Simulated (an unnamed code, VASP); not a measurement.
**MgC in VASP and in the unnamed code**

File INCAR:

```
SYSTEM = MgC
  PREC = Accurate
  ENCUT = 600
  EDIFF = 1E-6
  ISMEAR = 0
  SIGMA = 0.1
  LREAL = .False.
  LASPH = .True.
  NELM = 60
  ALGO = Normal
  ISIF = 3
  LWAVE = .False.
  LCHARG = .False.
  GGA = PE
  IBRION = 2
  NSW = 90
  EDIFFG = -0.04
```

File KPOINTS:

```
regular mesh
0
Gamma
  6 6 6
  0 0 0
```

The input POSCAR:

```
MgC
1.0
   -1.8607485800      1.8912030300      2.0607474300
    1.8607485800     -1.8912030300      2.0607474300
    1.8607485800      1.8912030300     -2.0607474300
Mg C
1 1
Direct
    0.5000000000      0.0000000000      0.5000000000
    0.0000000000      0.0000000000      0.0000000000
```

Input for the unnamed code:

```yaml
crystal:
  lattice:
    - [-1.86074858, 1.89120303, 2.06074743]
    - [1.86074858, -1.89120303, 2.06074743]
    - [1.86074858, 1.89120303, -2.06074743]
  atoms:
    - { symbol: Mg, position: [0.5, 0.0, 0.5] }
    - { symbol: C, position: [0.0, 0.0, 0.0] }
basis:
  ecutwfc: 420
kpoints:
  mp_grid: { grid: [6, 6, 6] }
hamiltonian:
  xc: pbe
scf:
  occupations: { method: gaussian, width: 0.1 }
  lower_state_search: "off"
output:
  forces: true
  stress: true
  eigenvalues: true
relax:
  adjacent_minimum: "off"
  f_tol: 0.04
  max_steps: 70
  cell: { stress_tol: 0.4 }
```

Alike in both runs: task relaxation of cell and atoms; functional PBE; k mesh 6 × 6 × 6; occupations gaussian, width 0.1 eV; no spin polarisation.

|  | VASP | unnamed code |
| --- | --- | --- |
| version | VASP 6.6.1 | unnamed code |
| potentials or method | VASP PAW PBE potentials, release 64 (Mg, C), cutoff 600 eV | scalar-relativistic, plane waves, PAW |
| valence electrons in the cell | 6 | 14 |

```csv
,VASP,unnamed code,unnamed code less VASP
"gap on the k mesh at the Fermi level, each at its own relaxed structure (eV)",none,none,-
relaxed volume (Å³/atom),11.90,11.97,+0.072
relaxed length of the cell vector where the two differ most in proportion (Å),3.294,3.301,+0.0070
```

A gap of «none» marks a metal or a gap that the smearing closes. VASP's potentials hold 6 valence electrons a cell and the unnamed code's 14, so a difference there can come from the potentials and not from the codes.

The k mesh is coarse, so the values compare programs but aren't converged. Noted on VASP's run: the volume moved by over 15 %.

How long it took:

- unnamed code: 11 s of wall time on 1 thread of an Arm Neoverse V2, started by `dft run input.yaml --threads 1 --pin off --max-ram 2048MiB --backend cpu --events-out ev --progress --plain --runs-dir out`.

Each time is that of a single run on a host shared with other jobs, which can slow it. The unnamed code's time covers its whole relaxation, of 13 steps. The unnamed code was a development build.
